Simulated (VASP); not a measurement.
A run of VASP 6.6.1 is set up as follows.

INCAR

```
SYSTEM = Co
PREC = Accurate ; ENCUT = 600
EDIFF = 1E-6 ; ISMEAR = -1
SIGMA = 0.1 ; LREAL = .False.
LASPH = .True. ; NELM = 60
ALGO = Normal ; ISIF = 3
LWAVE = .False. ; LCHARG = .False.
GGA = PE ; IBRION = 2
NSW = 80 ; EDIFFG = -0.01
```

The input KPOINTS:

```
regular mesh
0
Gamma
  14 14 8
  0 0 0
```

File POSCAR:

```
Co
1.0
    2.5070990085      0.0000000000      0.0000000000
   -1.2535495042      2.1712114311      0.0000000000
    0.0000000000      0.0000000000      4.0686000000
Co
2
Direct
    0.3333333333      0.6666666667      0.2500000000
    0.6666666667      0.3333333333      0.7500000000
```

Potentials or basis: VASP PAW PBE potentials, release 64 (Co).

Command:

```console
$ cat potpaw_PBE.64/Co/POTCAR > POTCAR
$ mpirun -np 1 vasp_std > vasp.out
```

Task: Predict the space group after relaxing (to 0.05 Å).

Result: P6_3/mmc (No. 194).

Task: Predict the band gap on the k mesh.

Result: Zero (band 9 reaches 11.30 eV, above the bottom of band 10 at 9.72 eV).

Task: What does it give for the relaxed volume?

Result: 10.32 Å³/atom.

Task: Estimate the relaxed cell.

Result: a = 2.455 Å, b = 2.455 Å, c = 3.955 Å, α = 90.00°, β = 90.00°, γ = 120.00°.

Stress tensor (GPa, compression positive):
```
0.11 0.00 0.00
0.00 0.11 0.00
0.00 0.00 0.02
```

Caveat: the run has no spin polarisation. Spin polarisation is off, so any magnetic state and its effect on volume and gap are missing.

The PBE cell relaxation behind this (2 atoms in its input) needed 50 s of wall time on one MPI rank of Intel Xeon 6975P-C (Granite Rapids). The host was shared, so the time is rough.
